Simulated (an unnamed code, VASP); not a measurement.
W: VASP beside the unnamed code

```
W
1.0
    -1.57843    1.57843    1.57843
     1.57843   -1.57843    1.57843
     1.57843    1.57843   -1.57843
W
1
Direct
  0.00000 0.00000 0.00000
```

Alike in both runs: functional PBEsol; k mesh 8 × 8 × 8; occupations gaussian, width 0.1 eV; no spin polarisation.

The unnamed code relaxed the structure, and its values are those at the end. VASP's run is a single point on that final structure, the one shown.

|  | VASP | unnamed code |
| --- | --- | --- |
| version | VASP 6.6.1 | unnamed code |
| potentials or method | VASP PAW PBE potentials, release 64 (W_sv) | scalar-relativistic, plane waves, PAW |
| plane-wave cutoff (eV) | 500 | 420 |
| valence electrons in the cell | 14 | 14 |

|  | VASP | unnamed code | unnamed code less VASP |
| --- | --- | --- | --- |
| gap on the k mesh at the Fermi level (eV) | none | none | - |
| pressure (GPa) | 0.3 | -0.3 | -0.62 |

VASP's potentials were made for PBE, not for PBEsol. A gap of «none» marks a metal or a gap that the smearing closes. With one functional, cell and mesh, what is left measures potentials, basis and numerics.

Spin-orbit coupling is off throughout.
